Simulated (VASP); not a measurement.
# TiAl (P-6m2) in VASP: single point with r2SCAN

Aim: the single point of TiAl with r2SCAN.

Everything below comes from runs of VASP 6.6.1. Logs are shortened: lines on timing, memory, paths and dates and some standing lists are left out, and cuts for length are marked.

## Step 1: The cell of the first run

The structure is hexagonal, space group P-6m2 (No. 187). The conventional cell has a = 2.848 Å, b = 2.848 Å, c = 4.620 Å, α = 90.00°, β = 90.00°, γ = 120.00°. Ti (site symmetry -6m2) has 6 Al at 2.84 Å and 6 Ti at 2.85 Å within 3.7 Å. Al (site symmetry -6m2) has 6 Ti at 2.84 Å and 6 Al at 2.85 Å within 3.7 Å.

## Step 2: Single point, r2SCAN

File POSCAR:

```
TiAl
1.0
    2.8478212040      0.0000000029      0.0000000000
   -1.4239106045      2.4662855066      0.0000000000
    0.0000000000      0.0000000000      4.6199445096
Ti Al
1 1
Direct
    0.0000000000      0.0000000000      0.0000000000
    0.3333333333      0.6666666667      0.5000000000
```

File INCAR.step1:

```
  PREC = Accurate
  ENCUT = 550
  ISMEAR = 0
  SIGMA = 0.1
  LREAL = F
  LASPH = T
  NELM = 120
  NBANDS = 14
  GGA = PE
  ALGO = Normal
  EDIFF = 1E-5
  LWAVE = T
  LCHARG = F
  GGA_COMPAT = F
```

File INCAR.step2:

```
  PREC = Accurate
  ENCUT = 550
  EDIFF = 1E-6
  ISMEAR = 0
  SIGMA = 0.1
  LREAL = F
  LASPH = T
  NELM = 120
  ALGO = Normal
  ISIF = 2
  LWAVE = F
  LCHARG = T
  METAGGA = R2SCAN
  LMIXTAU = T
  LELF = T
  LVHAR = T
  NBANDS = 14
  ISTART = 1
  GGA_COMPAT = F
```

File KPOINTS:

```
Automatic mesh
0
Gamma
  18 18 10
```

Potentials or basis: VASP PAW PBE potentials, release 64 (Ti_sv, Al).

Launch:

```console
cat potpaw_PBE.64/Ti_sv/POTCAR potpaw_PBE.64/Al/POTCAR > POTCAR
cp INCAR.step1 INCAR
mpirun -np 1 vasp_std > vasp.out
cp INCAR.step2 INCAR
mpirun -np 1 vasp_std > vasp.out
```

OUTCAR:

```text
PREC = Accurate
   ENCUT = 550
   EDIFF = 1E-6
   ISMEAR = 0
   LREAL = F
   LASPH = T
   NELM = 120
   ISIF = 2
   METAGGA = R2SCAN
   ISTART = 1

 ion  position               nearest neighbor table
   1  0.000  0.000  0.000-   2 2.84   2 2.84   2 2.84   2 2.84   2 2.84   2 2.84
   2  0.333  0.667  0.500-   1 2.84   1 2.84   1 2.84   1 2.84   1 2.84   1 2.84

  LATTYP: Found a hexagonal cell.
 ALAT       =     2.8478212040
 C/A-ratio  =     1.6222733727

  Lattice vectors:

 A1 = (   2.8478212040,   0.0000000029,   0.0000000000)
 A2 = (  -1.4239106045,   2.4662855066,   0.0000000000)
 A3 = (   0.0000000000,   0.0000000000,   4.6199445096)

Analysis of symmetry for initial positions (statically):
=====================================================================
 Subroutine PRICEL returns:
 Original cell was already a primitive cell.

 Routine SETGRP: Setting up the symmetry group for a
 hexagonal supercell.

 Subroutine GETGRP returns: Found 12 space group operations
 (whereof 12 operations were pure point group operations)
 out of a pool of 24 trial point group operations.

The static configuration has the point symmetry D_3h.

Analysis of symmetry for dynamics (positions and initial velocities):
=====================================================================
 Subroutine PRICEL returns:
 Original cell was already a primitive cell.

 Routine SETGRP: Setting up the symmetry group for a
 hexagonal supercell.

 Subroutine GETGRP returns: Found 12 space group operations
 (whereof 12 operations were pure point group operations)
 out of a pool of 24 trial point group operations.

The dynamic configuration has the point symmetry D_3h.

 Subroutine INISYM returns: Found 12 space group operations
 (whereof 12 operations are pure point group operations),
 and found     1 'primitive' translations

----------------------------------------------------------------------------------------

                                     Primitive cell

  volume of cell :      32.4484

  direct lattice vectors                    reciprocal lattice vectors
     2.847821204  0.000000003  0.000000000     0.351145640  0.202734030  0.000000000
    -1.423910605  2.466285507  0.000000000    -0.000000000  0.405468060  0.000000000
     0.000000000  0.000000000  4.619944510     0.000000000  0.000000000  0.216452816

  length of vectors
     2.847821204  2.847821204  4.619944510     0.405468060  0.405468060  0.216452816

  position of ions in fractional coordinates (direct lattice)
     0.000000000  0.000000000  0.000000000
     0.333333333  0.666666667  0.500000000

  ion indices of the primitive-cell ions
   primitive index   ion index
                 1           1
                 2           2

----------------------------------------------------------------------------------------

 KPOINTS: Automatic mesh

Automatic generation of k-mesh.
 Grid dimensions read from file:
 generate k-points for:   18   18   10

 Generating k-lattice:

  Cartesian coordinates                     Fractional coordinates (reciprocal lattice)
     0.019508091  0.011263002  0.000000000     0.055555556  0.000000000  0.000000000
    -0.000000000  0.022526003  0.000000000     0.000000000  0.055555556  0.000000000
     0.000000000  0.000000000  0.021645282     0.000000000  0.000000000  0.100000000

  Length of vectors
     0.022526003  0.022526003  0.021645282

  Shift w.r.t. Gamma in fractional coordinates (k-lattice)
     0.000000000  0.000000000  0.000000000

 Subroutine IBZKPT returns following result:
 ===========================================

 Found    222 irreducible k-points:

 Following reciprocal coordinates:
            Coordinates               Weight
  0.000000  0.000000  0.000000      1.000000
  0.055556 -0.000000  0.000000      6.000000
  0.111111 -0.000000  0.000000      6.000000
  0.166667 -0.000000  0.000000      6.000000
  0.222222 -0.000000  0.000000      6.000000
  0.277778 -0.000000  0.000000      6.000000
[... 16 lines left out ...]
  0.333333  0.111111  0.000000     12.000000
  0.388889  0.111111  0.000000     12.000000
 [... further k-points ...]
   k-points           NKPTS =    222   k-points in BZ     NKDIM =    222   number of bands    NBANDS=     14
   number of dos      NEDOS =    301   number of ions     NIONS =      2
   total plane-waves  NPLWV =  20736
   dimension x,y,z NGX =    24 NGY =   24 NGZ =   36
   dimension x,y,z NGXF=    48 NGYF=   48 NGZF=   72
   ions per type =               1   1
   NGX,Y,Z   is equivalent  to a cutoff of  14.01, 14.01, 12.95 a.u.
   NGXF,Y,Z  is equivalent  to a cutoff of  28.02, 28.02, 25.91 a.u.
 SYSTEM =  unknown system
   PREC   = accura    normal or accurate (medium, high low for compatibility)
   ISTART =      1    job   : 0-new  1-cont  2-samecut
   ICHARG =      0    charge: 1-file 2-atom 10-const
   ISPIN  =      1    spin polarized calculation?
   LNONCOLLINEAR =      F non collinear calculations
   LSORBIT =      F    spin-orbit coupling
   LASPH  =      T    aspherical Exc in radial PAW
   ENCUT  =  550.0 eV  40.42 Ry    6.36 a.u.   5.45  5.45  8.83*2*pi/ulx,y,z
   NELM   =    120;   NELMIN=  2; NELMDL=  0     # of ELM steps
   EDIFF  = 0.1E-05   stopping-criterion for ELM
   LREAL  =      F    real-space projection
   EDIFFG = 0.1E-04   stopping-criterion for IOM
   NSW    =      0    number of steps for IOM
   IBRION =     -1    ionic relax: 0-MD 1-quasi-New 2-CG
   NFREE  =      0    steps in history (QN), initial steepest desc. (CG)
   ISIF   =      2    stress and relaxation
   ISYM   =      2    0-nonsym 1-usesym 2-fastsym
   POTIM  = 0.5000    time-step for ionic-motion
   TEBEG  =    0.0;   TEEND  =   0.0 temperature during run
   PSTRESS=    0.0 pullay stress
   NELECT =      15.0000    total number of electrons
   NUPDOWN=      -1.0000    fix difference up-down
   EMIN   =  10.00;   EMAX   =-10.00  energy-range for DOS
   EFERMI =   0.00;   METHOD = LEGACY
   ISMEAR =     0;   SIGMA  =   0.10  broadening in eV -4-tet -1-fermi 0-gaus
   EFERMI_NEDOS =   21; number of points for ismear=-14 and -15
   IALGO  =     38    algorithm
   IMIX   =      4    mixing-type and parameters
     AMIX     =   0.40;   BMIX     =  1.00
     AMIX_MAG =   1.60;   BMIX_MAG =  1.00
  volume/ion in A,a.u.               =      16.22       109.49
  Fermi-wavevector in a.u.,A,eV,Ry     =   1.265827  2.392066 21.800855  1.602318
  Thomas-Fermi vector in A             =   2.399060
   LORBIT       =      0    0 simple, 1 ext, 2 COOP (PROOUT), +10 PAW based schemes
   METAGGA = R2SCAN    functional components
   LHFCALC =     F    Hartree Fock is set to
   AEXX    =    0.0000 exact exchange contribution
   IVDW    =     0    specifies the selected vdW correction
   LEPSILON=     F    determine dielectric tensor
   LRPA    =     F    only Hartree local field effects (RPA)
 non-spin polarized calculation
 Gauss-broadening in eV      SIGMA  =   0.10
  energy-cutoff  :      550.00
  volume of cell :       32.45
 maximum number of plane-waves:       977
 NGX is ok and might be reduce to    24

 number of electron      15.0000005 magnetization

 Free energy of the ion-electron system (eV)
  ---------------------------------------------------
  ext. energy  EPLUGINS =         0.00000000
  ---------------------------------------------------
  free energy    TOTEN  =       -20.23791412 eV

  energy without entropy =      -20.22658657  energy(sigma->0) =      -20.23225035

 E-fermi :   8.0989     XC(G=0): -11.8661

 val. band max:        8.0986960690   @ k =   0.3333   0.2778   0.3000
 cond. band min:       8.0993489988   @ k =   0.1667  -0.0000   0.5000
 fundamental gap:      0.0006529298
 Fermi energy:         8.0988557644

 k-point     1 :       0.0000    0.0000    0.0000
  band No.  band energies     occupation
      1     -50.6945      2.00000
      2     -25.9770      2.00000
      3     -25.5213      2.00000
      4     -25.5213      2.00000
      5      -1.4667      2.00000
      6       5.6664      2.00000
      7       6.0479      2.00000
      8       9.5672      0.00000
      9       9.5672      0.00000
     10      11.2421      0.00000
     11      11.2421      0.00000
     12      12.5206      0.00000
     13      21.9042      0.00000
     14      21.9042      0.00000

 k-point     2 :       0.0556   -0.0000    0.0000
  band No.  band energies     occupation
      1     -50.6913      2.00000
      2     -25.9738      2.00000
      3     -25.5413      2.00000
      4     -25.5257      2.00000
      5      -1.3841      2.00000
      6       5.7546      2.00000
      7       6.0613      2.00000
      8       9.4829      0.00000
      9       9.6340      0.00000
     10      11.2188      0.00000
     11      11.2568      0.00000
     12      12.5398      0.00000
     13      20.5748      0.00000
     14      21.1799      0.00000

 k-point     3 :       0.1111   -0.0000    0.0000
  band No.  band energies     occupation
      1     -50.6819      2.00000
      2     -25.9646      2.00000
      3     -25.5989      2.00000
      4     -25.5386      2.00000
      5      -1.1379      2.00000
      6       6.0081      2.00000
      7       6.0999      2.00000
      8       9.2519      0.00000
      9       9.8306      0.00000
     10      11.1520      0.00000
     11      11.3034      0.00000
     12      12.5929      0.00000
     13      18.6025      0.00000
     14      20.2175      0.00000
[... 324 lines left out ...]
 k-point    23 :       0.3333    0.1111    0.0000
  band No.  band energies     occupation
      1     -50.5944      2.00000
      2     -26.0776      2.00000
      3     -25.8789      2.00000
      4     -25.6948      2.00000
      5       2.5489      2.00000
      6       6.5685      2.00000
      7       6.8185      2.00000
      8       7.5875      2.00000
      9      10.0672      0.00000
     10      11.2390      0.00000
     11      12.5392      0.00000
     12      12.7409      0.00000
     13      13.8928      0.00000
     14      15.1175      0.00000

 k-point    24 :       0.3889    0.1111    0.0000
  band No.  band energies     occupation
      1     -50.5855      2.00000
      2     -26.1245      2.00000
      3     -25.8701      2.00000
      4     -25.7111      2.00000
      5       3.5760      2.00000
      6       5.9981      2.00000
      7       6.6371      2.00000
      8       7.2857      2.00000
      9       9.9291      0.00000
     10      11.4761      0.00000
     11      12.5363      0.00000
     12      13.0606      0.00000
     13      14.0563      0.00000
     14      15.2291      0.00000

 [... further k-points ...]
[... 5 lines left out ...]
  --------------------------------------------------------------------------------------
  -------------------------------------------------------------------------------------
  Total        0.4469226      0.4469226      0.3820196      0.0000000      0.0000000      0.0000000
  in kB       22.0673427     22.0673427     18.8626804      0.0000000      0.0000000      0.0000000
  external PRESSURE =      20.9991220 kB  Pullay stress =       0.0000000 kB

 VOLUME and BASIS-vectors are now :
 -----------------------------------------------------------------------------
  energy-cutoff  :      550.00
  volume of cell :       32.45
      direct lattice vectors                 reciprocal lattice vectors
     2.847821204  0.000000003  0.000000000     0.351145640  0.202734030  0.000000000
    -1.423910605  2.466285507  0.000000000    -0.000000000  0.405468060  0.000000000
     0.000000000  0.000000000  4.619944510     0.000000000  0.000000000  0.216452816

 POSITION                                       TOTAL-FORCE (eV/Angst)
 -----------------------------------------------------------------------------------
      0.00000      0.00000      0.00000         0.000000      0.000000      0.000000
     -0.00000      1.64419      2.30997        -0.000000     -0.000000      0.000000
 -----------------------------------------------------------------------------------
    total drift:                                0.000000     -0.000000      0.000000

  FREE ENERGIE OF THE ION-ELECTRON SYSTEM (eV)
  ---------------------------------------------------
  free  energy   TOTEN  =       -20.2379141238 eV

  energy  without entropy=      -20.2265865735  energy(sigma->0) =      -20.23225035
```

Run time: 7.3 min. Hardware: 1 thread of Intel Xeon 8481C, shared host; peak memory 0.25 GiB.

What came out:

* Free energy: -20.2379 eV
* Pressure: 2.1 GPa
* Band gap on the k mesh: zero (an odd number of electrons rules out a gap without spin polarisation)

Stress tensor (GPa, compression positive):
```
2.21 0.00 0.00
0.00 2.21 0.00
0.00 0.00 1.89
```

Levels at points of the mesh, in eV from the Fermi level:
```csv
k point,band 5,band 6,band 7,band 8,band 9,band 10
"(0.00, 0.00, 0.00)",-9.57,-2.43,-2.05,1.47,1.47,3.14
"(0.50, 0.00, 0.00)",-3.99,-3.00,-1.59,-1.03,2.42,4.32
"(0.00, 0.00, 0.50)",-8.59,-5.68,-0.42,1.48,1.48,3.06
"(0.50, 0.00, 0.50)",-3.89,-2.58,-1.95,0.45,1.09,2.20
```

Caveat: the PAW data sets were made with another functional, which shifts forces and pressure a little.
